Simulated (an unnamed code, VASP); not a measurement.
One calculation of CsBr, two programs

INCAR

```
SYSTEM = CsBr
PREC = Accurate
ENCUT = 500
EDIFF = 1E-6
ISMEAR = 0
SIGMA = 0.01
LREAL = .FALSE.
LASPH = .TRUE.
NELM = 120
ALGO = Normal
ISIF = 2
LWAVE = .FALSE.
LCHARG = .TRUE.
GGA = PE
LELF = .TRUE.
LVHAR = .TRUE.
NBANDS = 15
GGA_COMPAT = .FALSE.
```

The input KPOINTS:

```
Automatic mesh
0
G
  4 4 4
  0 0 0
```

File POSCAR:

```
CsBr
1.0
    0.0000000000      4.0546772304      4.0546772304
    4.0546772304      0.0000000000      4.0546772304
    4.0546772304      4.0546772304      0.0000000000
Cs Br
1 1
Direct
    0.0000000000      0.0000000000      0.0000000000
    0.2500000000      0.2500000000      0.2500000000
```

Input for the unnamed code:

```yaml
crystal:
  lattice:
    - [0.0, 4.0546772304, 4.0546772304]
    - [4.0546772304, 0.0, 4.0546772304]
    - [4.0546772304, 4.0546772304, 0.0]
  atoms:
    - { symbol: Cs, position: [0.0, 0.0, 0.0] }
    - { symbol: Br, position: [0.25, 0.25, 0.25] }
kpoints:
  mp_grid: { grid: [4, 4, 4] }
hamiltonian:
  xc: pbe
scf:
  occupations: { method: fixed }
  n_extra_bands: 4
output:
  forces: true
  stress: true
  eigenvalues: true
```

Alike in both runs: task single point; functional PBE; k mesh 4 × 4 × 4; no spin polarisation.

|  | VASP | unnamed code |
| --- | --- | --- |
| version | VASP 6.6.1 | unnamed code |
| potentials or method | VASP PAW PBE potentials, release 64 (Cs_sv, Br) | plane waves, PAW |
| plane-wave cutoff (eV) | 500 | 420 |
| occupations | gaussian, width 0.01 eV | fixed |
| valence electrons in the cell | 16 | 16 |

```tsv
	VASP	unnamed code	unnamed code less VASP
gap on the k mesh at the Fermi level (eV)	4.00	4.00	+0.002
pressure (GPa)	0.2	0.2	-0.02
```

Neither program's run includes spin-orbit coupling.

Cost of the runs:

- unnamed code: 1.2 s of wall time on 2 threads of an Intel Xeon Platinum 8259CL (Skylake/Cascade Lake), started by `dft run input.yaml --threads 2 --pin off --max-ram 2764MiB --backend cpu --events-out ev --progress --plain --runs-dir out`.

Each time is that of a single run on a shared host, so it is rough. A run may also have computed things that aren't shown. The unnamed code was a development build.
